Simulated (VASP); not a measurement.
Input of a VASP 6.6.1 run:

INCAR

```
PREC = Accurate
ENCUT = 500
EDIFF = 1E-6
ISMEAR = -1
SIGMA = 0.05
LREAL = F
LASPH = T
NELM = 120
ALGO = Normal
ISIF = 2
LWAVE = F
LCHARG = T
LELF = T
LVHAR = T
NBANDS = 36
GGA_COMPAT = F
```

File KPOINTS:

```
regular mesh
0
Gamma
  7 7 7
```

The input POSCAR:

```
ZnSiP2
1.0
   -2.7393970699      2.7393970699      5.3326062938
    2.7393970699     -2.7393970699      5.3326062938
    2.7393970699      2.7393970699     -5.3326062938
Zn P Si
2 4 2
Direct
    0.7500000000      0.2500000000      0.5000000000
    0.0000000000      0.0000000000      0.0000000000
    0.1423012000      0.6250000000      0.0173012000
    0.6076988000      0.1250000000      0.9826988000
    0.8750000000      0.8576988000      0.4826988000
    0.3750000000      0.3923012000      0.5173012000
    0.2500000000      0.7500000000      0.5000000000
    0.5000000000      0.5000000000      0.0000000000
```

Potentials or basis: VASP PAW LDA potentials, release 64 (Zn, P, Si).

The run is started by

```console
$ cat potpaw_LDA.64/Zn/POTCAR potpaw_LDA.64/P/POTCAR potpaw_LDA.64/Si/POTCAR > POTCAR
$ mpirun -np 1 vasp_std > vasp.out
```

Q: What does it give for the band gap on the k mesh?

A: 1.30 eV.

Q: What does it give for the largest force?

A: 0.068 eV/Å.

Stress tensor (GPa, compression positive):
```
-7.20  0.00  0.00
 0.00 -7.20  0.00
 0.00  0.00 -7.00
```

Caveat: the cell stands under tension; an odd mesh through Γ misses points on the zone boundary, where band edges can lie.

Run time: a run of the LDA single point behind this (8 atoms in its input) needed 3.3 min of wall time on one MPI rank of Intel Xeon Platinum 8259CL (Skylake/Cascade Lake). The host was shared, so the time is rough.
